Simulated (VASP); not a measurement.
# In: relaxation of cell and atoms with LDA

In:

```xyz
1
Lattice="2.9845 0.0000 0.0000 0.0000 2.9845 0.0000 0.0000 0.0000 2.9845" Properties=species:S:1:pos:R:3 pbc="T T T"
In    0.0000    0.0000    0.0000
```

This isn't the form of In at room conditions, which is tetragonal.

```yaml
Program: VASP 6.6.1
Task: relaxation of cell and atoms
Functional: LDA
Potentials_or_basis: VASP PAW LDA potentials, release 64 (In_d)
Cutoff: 500 eV
k_mesh: 14 × 14 × 14
Occupations: fermi-dirac, width 0.05 eV
Spin: no spin polarisation
Dipole_correction: no
Further_INCAR_settings: ALGO = Normal; EDIFF = 1e-07; IBRION = 2; EDIFFG = -0.005; NSW = 60; ISIF = 3
```

- Relaxed volume: 26.26 Å³/atom
- Relaxed cell: a = 2.972 Å, b = 2.972 Å, c = 2.972 Å, α = 90.00°, β = 90.00°, γ = 90.00°
- Space group after relaxing (to 0.1 Å): Pm-3m (No. 221)
- Energy gained by relaxing: 0.6 meV/atom
- Ionic steps: 3
- Pressure after relaxing: 0.0 GPa
- Band gap on the k mesh: zero (an odd number of electrons rules out a gap without spin polarisation)

Step by step:
```csv
step,energy change (eV),largest force (eV/Å),pressure (GPa),volume (Å³)
1,0.0000,0.0000,-0.57,26.58
2,-0.0006,0.0000,0.07,26.22
3,-0.0006,0.0000,0.00,26.26
```

Final structure:
```
CELL_PARAMETERS angstrom
2.97224 0.00000 0.00000
0.00000 2.97224 0.00000
0.00000 0.00000 2.97224
ATOMIC_POSITIONS crystal
In 0.00000 0.00000 0.00000
```

Levels at points of the mesh, in eV from the Fermi level:
| k point | band 2 | band 3 | band 4 | band 5 | band 6 | band 7 | band 8 | band 9 | band 10 |
| --- | --- | --- | --- | --- | --- | --- | --- | --- | --- |
| (0.00, 0.00, 0.00) | -15.03 | -14.15 | -14.15 | -14.15 | -9.54 | 7.65 | 7.65 | 7.65 | 11.13 |
| (0.50, 0.00, 0.00) | -14.45 | -14.39 | -14.39 | -14.13 | -5.53 | -3.68 | 10.98 | 10.98 | 13.05 |
| (0.50, 0.50, 0.00) | -14.70 | -14.36 | -14.36 | -13.90 | -1.39 | -0.72 | -0.72 | 4.07 | 14.96 |
| (0.50, 0.50, 0.50) | -14.71 | -14.71 | -13.88 | -13.88 | 2.20 | 2.20 | 2.20 | 3.55 | 7.58 |

Wall time 41 s on 1 thread of Intel(R) Xeon(R) Processor (Emerald Rapids), with other jobs on the host, peak memory 0.15 GiB.

Caveat: spin-orbit coupling is left out, which moves the levels of the heavy elements.
